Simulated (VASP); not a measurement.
# Y2CoS4 (Fd-3m) in VASP: single point with r2SCAN

Aim: the single point of Y2CoS4 with r2SCAN.

Program: VASP 6.6.1. These are calculated values, not measurements. Logs are shortened: lines on timing, memory, paths and dates and some standing lists are left out, and cuts for length are marked.

### 1 The cell of the first run

Symmetry: Fd-3m, No. 227, cubic system. Conventional cell: a = 10.961 Å, b = 10.961 Å, c = 10.961 Å, α = 90.00°, β = 90.00°, γ = 90.00°. Within 3.3 Å of Co (site symmetry -43m) lie 4 S at 2.48 Å. S (site symmetry 3m) has 1 Co at 2.48 Å and 3 Y at 2.68 Å within 3.3 Å. Within 3.5 Å of Y (site symmetry -3m) lie 6 S at 2.68 Å.

### 2 Single point, r2SCAN

POSCAR reads:

```
Y2CoS4
1.0
    0.0000000000      5.4803290400      5.4803290400
    5.4803290400      0.0000000000      5.4803290400
    5.4803290400      5.4803290400      0.0000000000
Co S Y
2 8 4
Direct
    0.1250000000      0.1250000000      0.1250000000
    0.8750000000      0.8750000000      0.8750000000
    0.2554000000      0.2554000000      0.2554000000
    0.2662000000      0.7446000000      0.7446000000
    0.2554000000      0.2554000000      0.7338000000
    0.7446000000      0.2662000000      0.7446000000
    0.7338000000      0.2554000000      0.2554000000
    0.7446000000      0.7446000000      0.7446000000
    0.2554000000      0.7338000000      0.2554000000
    0.7446000000      0.7446000000      0.2662000000
    0.5000000000      0.5000000000      0.5000000000
    0.0000000000      0.5000000000      0.5000000000
    0.5000000000      0.5000000000      0.0000000000
    0.5000000000      0.0000000000      0.5000000000
```

INCAR.step1 reads:

```
SYSTEM = Y2CoS4
  PREC = Accurate
  ENCUT = 520
  ISMEAR = 1
  SIGMA = 0.0761
  LREAL = .False.
  LASPH = .True.
  NELM = 80
  NBANDS = 68
  GGA = PE
  ALGO = Normal
  EDIFF = 1E-4
  LWAVE = .True.
  LCHARG = .False.
```

INCAR.step2 reads:

```
SYSTEM = Y2CoS4
  PREC = Accurate
  ENCUT = 520
  EDIFF = 1E-6
  ISMEAR = 1
  SIGMA = 0.0761
  LREAL = .False.
  LASPH = .True.
  NELM = 80
  ALGO = Normal
  ISIF = 2
  LWAVE = .False.
  LCHARG = .True.
  METAGGA = R2SCAN
  LMIXTAU = .True.
  LELF = .True.
  LVHAR = .True.
  NBANDS = 68
  ISTART = 1
```

KPOINTS reads:

```
regular mesh
0
Gamma
  4 4 4
  0 0 0
```

Potentials or basis: VASP PAW PBE potentials, release 64 (Co, S, Y_sv).

Launch:

```console
> cat potpaw_PBE.64/Co/POTCAR potpaw_PBE.64/S/POTCAR potpaw_PBE.64/Y_sv/POTCAR > POTCAR
> cp INCAR.step1 INCAR
> mpirun -np 1 vasp_std > vasp.out
> cp INCAR.step2 INCAR
> mpirun -np 1 vasp_std > vasp.out
```

OUTCAR:

```text
SYSTEM = Y2CoS4
   PREC = Accurate
   ENCUT = 520
   EDIFF = 1E-6
   ISMEAR = 1
   LREAL = .False.
   LASPH = .True.
   NELM = 80
   ISIF = 2
   METAGGA = R2SCAN
   ISTART = 1

 ion  position               nearest neighbor table
   1  0.125  0.125  0.125-   5 2.48   7 2.48   9 2.48   3 2.48
   2  0.875  0.875  0.875-   4 2.48   6 2.48  10 2.48   8 2.48
   3  0.255  0.255  0.255-   1 2.48  12 2.68  14 2.68  13 2.68
   4  0.266  0.745  0.745-   2 2.48  11 2.68  13 2.68  14 2.68
   5  0.255  0.255  0.734-   1 2.48  11 2.68  12 2.68  14 2.68
   6  0.745  0.266  0.745-   2 2.48  11 2.68  13 2.68  12 2.68
   7  0.734  0.255  0.255-   1 2.48  11 2.68  13 2.68  14 2.68
   8  0.745  0.745  0.745-   2 2.48  12 2.68  14 2.68  13 2.68
   9  0.255  0.734  0.255-   1 2.48  11 2.68  13 2.68  12 2.68
  10  0.745  0.745  0.266-   2 2.48  11 2.68  12 2.68  14 2.68
  11  0.500  0.500  0.500-   4 2.68   5 2.68   6 2.68   7 2.68   9 2.68  10 2.68  12 3.88  13 3.88
                            14 3.88  13 3.88  14 3.88  12 3.88
  12  0.000  0.500  0.500-   3 2.68   8 2.68   5 2.68  10 2.68   9 2.68   6 2.68  11 3.88  13 3.88
                            14 3.88  11 3.88  13 3.88  14 3.88
  13  0.500  0.500  0.000-   3 2.68   8 2.68   6 2.68   7 2.68   4 2.68   9 2.68  11 3.88  11 3.88
                            12 3.88  14 3.88  14 3.88  12 3.88
  14  0.500  0.000  0.500-   3 2.68   8 2.68   5 2.68  10 2.68   4 2.68   7 2.68  11 3.88  13 3.88
                            11 3.88  12 3.88  13 3.88  12 3.88

  LATTYP: Found a face centered cubic cell.
 ALAT       =    10.9606580800

  Lattice vectors:

 A1 = (   0.0000000000,   5.4803290400,   5.4803290400)
 A2 = (   5.4803290400,   0.0000000000,   5.4803290400)
 A3 = (   5.4803290400,   5.4803290400,   0.0000000000)

Analysis of symmetry for initial positions (statically):
=====================================================================
 Subroutine PRICEL returns:
 Original cell was already a primitive cell.

 Routine SETGRP: Setting up the symmetry group for a
 face centered cubic supercell.

 Subroutine GETGRP returns: Found 48 space group operations
 (whereof 12 operations were pure point group operations)
 out of a pool of 48 trial point group operations.

The static configuration has the point symmetry D_3d.
 The point group associated with its full space group is O_h .

Analysis of symmetry for dynamics (positions and initial velocities):
=====================================================================
 Subroutine PRICEL returns:
 Original cell was already a primitive cell.

 Routine SETGRP: Setting up the symmetry group for a
 face centered cubic supercell.

 Subroutine GETGRP returns: Found 48 space group operations
 (whereof 12 operations were pure point group operations)
 out of a pool of 48 trial point group operations.

The dynamic configuration has the point symmetry D_3d.
 The point group associated with its full space group is O_h .

 Subroutine INISYM returns: Found 48 space group operations
 (whereof 12 operations are pure point group operations),
 and found     1 'primitive' translations

----------------------------------------------------------------------------------------

                                     Primitive cell

  volume of cell :     329.1925

  direct lattice vectors                    reciprocal lattice vectors
     0.000000000  5.480329040  5.480329040    -0.091235398  0.091235398  0.091235398
     5.480329040  0.000000000  5.480329040     0.091235398 -0.091235398  0.091235398
     5.480329040  5.480329040  0.000000000     0.091235398  0.091235398 -0.091235398

  length of vectors
     7.750355655  7.750355655  7.750355655     0.158024344  0.158024344  0.158024344

  position of ions in fractional coordinates (direct lattice)
     0.125000000  0.125000000  0.125000000
     0.875000000  0.875000000  0.875000000
     0.255400000  0.255400000  0.255400000
     0.266200000  0.744600000  0.744600000
     0.255400000  0.255400000  0.733800000
     0.744600000  0.266200000  0.744600000
     0.733800000  0.255400000  0.255400000
     0.744600000  0.744600000  0.744600000
     0.255400000  0.733800000  0.255400000
     0.744600000  0.744600000  0.266200000
     0.500000000  0.500000000  0.500000000
     0.000000000  0.500000000  0.500000000
     0.500000000  0.500000000  0.000000000
     0.500000000  0.000000000  0.500000000

  ion indices of the primitive-cell ions
[... 30 lines left out ...]

  Length of vectors
     0.039506086  0.039506086  0.039506086

  Shift w.r.t. Gamma in fractional coordinates (k-lattice)
     0.000000000  0.000000000  0.000000000

 Subroutine IBZKPT returns following result:
 ===========================================

 Found      8 irreducible k-points:

 Following reciprocal coordinates:
            Coordinates               Weight
  0.000000  0.000000  0.000000      1.000000
  0.250000  0.000000  0.000000      8.000000
  0.500000  0.000000  0.000000      4.000000
  0.250000  0.250000  0.000000      6.000000
  0.500000  0.250000  0.000000     24.000000
 -0.250000  0.250000  0.000000     12.000000
  0.500000  0.500000  0.000000      3.000000
 -0.250000  0.500000  0.250000      6.000000
   k-points           NKPTS =      8   k-points in BZ     NKDIM =      8   number of bands    NBANDS=     68
   number of dos      NEDOS =    301   number of ions     NIONS =     14
   total plane-waves  NPLWV = 216000
   dimension x,y,z NGX =    60 NGY =   60 NGZ =   60
   dimension x,y,z NGXF=   120 NGYF=  120 NGZF=  120
   ions per type =               2   8   4
   NGX,Y,Z   is equivalent  to a cutoff of  12.87, 12.87, 12.87 a.u.
   NGXF,Y,Z  is equivalent  to a cutoff of  25.74, 25.74, 25.74 a.u.
 SYSTEM =  Y2CoS4
   PREC   = accura    normal or accurate (medium, high low for compatibility)
   ISTART =      1    job   : 0-new  1-cont  2-samecut
   ICHARG =      0    charge: 1-file 2-atom 10-const
   ISPIN  =      1    spin polarized calculation?
   LNONCOLLINEAR =      F non collinear calculations
   LSORBIT =      F    spin-orbit coupling
   LASPH  =      T    aspherical Exc in radial PAW
   ENCUT  =  520.0 eV  38.22 Ry    6.18 a.u.  14.41 14.41 14.41*2*pi/ulx,y,z
   NELM   =     80;   NELMIN=  2; NELMDL=  0     # of ELM steps
   EDIFF  = 0.1E-05   stopping-criterion for ELM
   LREAL  =      F    real-space projection
   EDIFFG = 0.1E-04   stopping-criterion for IOM
   NSW    =      0    number of steps for IOM
   IBRION =     -1    ionic relax: 0-MD 1-quasi-New 2-CG
   NFREE  =      0    steps in history (QN), initial steepest desc. (CG)
   ISIF   =      2    stress and relaxation
   ISYM   =      2    0-nonsym 1-usesym 2-fastsym
   POTIM  = 0.5000    time-step for ionic-motion
   TEBEG  =    0.0;   TEEND  =   0.0 temperature during run
   PSTRESS=    0.0 pullay stress
   NELECT =     110.0000    total number of electrons
   NUPDOWN=      -1.0000    fix difference up-down
   EMIN   =  10.00;   EMAX   =-10.00  energy-range for DOS
   EFERMI =   0.00;   METHOD = LEGACY
   ISMEAR =     1;   SIGMA  =   0.08  broadening in eV -4-tet -1-fermi 0-gaus
   EFERMI_NEDOS =   21; number of points for ismear=-14 and -15
   IALGO  =     38    algorithm
   IMIX   =      4    mixing-type and parameters
     AMIX     =   0.40;   BMIX     =  1.00
     AMIX_MAG =   1.60;   BMIX_MAG =  1.00
  volume/ion in A,a.u.               =      23.51       158.68
  Fermi-wavevector in a.u.,A,eV,Ry     =   1.136028  2.146782 17.559134  1.290560
  Thomas-Fermi vector in A             =   2.272733
   LORBIT       =      0    0 simple, 1 ext, 2 COOP (PROOUT), +10 PAW based schemes
   METAGGA = R2SCAN    functional components
   LHFCALC =     F    Hartree Fock is set to
   AEXX    =    0.0000 exact exchange contribution
   IVDW    =     0    specifies the selected vdW correction
   LEPSILON=     F    determine dielectric tensor
   LRPA    =     F    only Hartree local field effects (RPA)
 non-spin polarized calculation
 Methfessel and Paxton  Order N= 1 SIGMA  =   0.08
  energy-cutoff  :      520.00
  volume of cell :      329.19
 maximum number of plane-waves:      8904
 NGX is ok and might be reduce to    60
   NGX = 29   NGY = 29   NGZ = 29

 number of electron     109.9999995 magnetization

 Free energy of the ion-electron system (eV)
  ---------------------------------------------------
  ext. energy  EPLUGINS =         0.00000000
  ---------------------------------------------------
  free energy    TOTEN  =      -191.29675609 eV

  energy without entropy =     -191.28065300  energy(sigma->0) =     -191.29138839

 E-fermi :   3.1047     XC(G=0):  -9.8348

 val. band max:        3.0961605756   @ k =   0.5000   0.5000   0.0000
 cond. band min:       3.1273980858   @ k =   0.5000   0.2500   0.0000
 fundamental gap:      0.0312375102
 Fermi energy:         3.1046680714

 k-point     1 :       0.0000    0.0000    0.0000
  band No.  band energies     occupation
      1     -40.1945      2.00000
      2     -40.1734      2.00000
      3     -40.1734      2.00000
      4     -40.1734      2.00000
      5     -19.9185      2.00000
      6     -19.7318      2.00000
[... 549 lines left out ...]
     66       7.3899      0.00000
     67       7.6739      0.00000
 [bands above 67 left out]

------------------------ aborting loop because EDIFF is reached ----------------------------------------

  FORCE on cell =-STRESS in cart. coord.  units (eV):
  Direction    XX          YY          ZZ          XY          YZ          ZX
  --------------------------------------------------------------------------------------
  -------------------------------------------------------------------------------------
  Total       -0.2508180     -0.2508180     -0.2508180     -0.0000000      0.0000000      0.0000000
  in kB       -1.2207294     -1.2207294     -1.2207294     -0.0000000      0.0000000      0.0000000
  external PRESSURE =      -1.2207294 kB  Pullay stress =       0.0000000 kB

 VOLUME and BASIS-vectors are now :
 -----------------------------------------------------------------------------
  energy-cutoff  :      520.00
  volume of cell :      329.19
      direct lattice vectors                 reciprocal lattice vectors
     0.000000000  5.480329040  5.480329040    -0.091235398  0.091235398  0.091235398
     5.480329040  0.000000000  5.480329040     0.091235398 -0.091235398  0.091235398
     5.480329040  5.480329040  0.000000000     0.091235398  0.091235398 -0.091235398

 POSITION                                       TOTAL-FORCE (eV/Angst)
 -----------------------------------------------------------------------------------
      1.37008      1.37008      1.37008        -0.000000     -0.000000     -0.000000
      9.59058      9.59058      9.59058        -0.000000     -0.000000     -0.000000
      2.79935      2.79935      2.79935        -0.930151     -0.930151     -0.930151
      8.16131      5.53952      5.53952         0.930151     -0.930151     -0.930151
      5.42114      5.42114      2.79935         0.930151      0.930151     -0.930151
      5.53952      8.16131      5.53952        -0.930151      0.930151     -0.930151
      2.79935      5.42114      5.42114        -0.930151      0.930151      0.930151
      8.16131      8.16131      8.16131         0.930151      0.930151      0.930151
      5.42114      2.79935      5.42114         0.930151     -0.930151      0.930151
      5.53952      5.53952      8.16131        -0.930151     -0.930151      0.930151
      5.48033      5.48033      5.48033        -0.000000     -0.000000     -0.000000
      5.48033      2.74016      2.74016        -0.000000     -0.000000     -0.000000
      2.74016      2.74016      5.48033        -0.000000     -0.000000     -0.000000
      2.74016      5.48033      2.74016        -0.000000     -0.000000     -0.000000
 -----------------------------------------------------------------------------------
    total drift:                                0.000000      0.000000      0.000000

  FREE ENERGIE OF THE ION-ELECTRON SYSTEM (eV)
  ---------------------------------------------------
  free  energy   TOTEN  =      -191.2967560924 eV

  energy  without entropy=     -191.2806529953  energy(sigma->0) =     -191.29138839
```

It took 19 min on 1 thread of Intel Xeon Platinum 8259CL at 2.50GHz (Skylake/Cascade Lake), shared host; peak memory 0.64 GiB.

What came out:

```yaml
Free_energy: -191.2968 eV
Pressure: -0.1 GPa
Largest_force: 1.611 eV/Å
Band_gap_on_the_k_mesh: zero (bands 55 and 56 overlap by 0.13 eV)
```

Forces on the atoms (eV/Å):
```
Co   0.000  0.000  0.000
Co   0.000  0.000  0.000
S   -0.930 -0.930 -0.930
S    0.930 -0.930 -0.930
S    0.930  0.930 -0.930
S   -0.930  0.930 -0.930
S   -0.930  0.930  0.930
S    0.930  0.930  0.930
S    0.930 -0.930  0.930
S   -0.930 -0.930  0.930
Y    0.000  0.000  0.000
Y    0.000  0.000  0.000
Y    0.000  0.000  0.000
Y    0.000  0.000  0.000
```

Levels at points of the mesh, in eV from the Fermi level:
| k point | band 51 | band 52 | band 53 | band 54 | band 55 | band 56 | band 57 | band 58 | band 59 | band 60 |
| --- | --- | --- | --- | --- | --- | --- | --- | --- | --- | --- |
| (0.00, 0.00, 0.00) | -0.70 | -0.70 | -0.03 | -0.03 | -0.03 | 0.40 | 0.40 | 0.40 | 1.30 | 1.95 |
| (0.50, 0.00, 0.00) | -0.48 | -0.48 | -0.38 | -0.14 | 0.07 | 0.07 | 0.18 | 0.18 | 2.68 | 2.73 |
| (0.50, 0.50, 0.00) | -0.65 | -0.65 | -0.32 | -0.32 | -0.01 | -0.01 | 0.03 | 0.03 | 2.41 | 2.41 |

Caveat: the PAW data sets were made with another functional, which shifts forces and pressure a little; the run has no spin polarisation. With open d or f shells a metallic result of r2SCAN can be an artefact of self-interaction; +U or a hybrid may open a gap.

The gap in the log of VASP goes by the Fermi energy; the results here count the filled bands.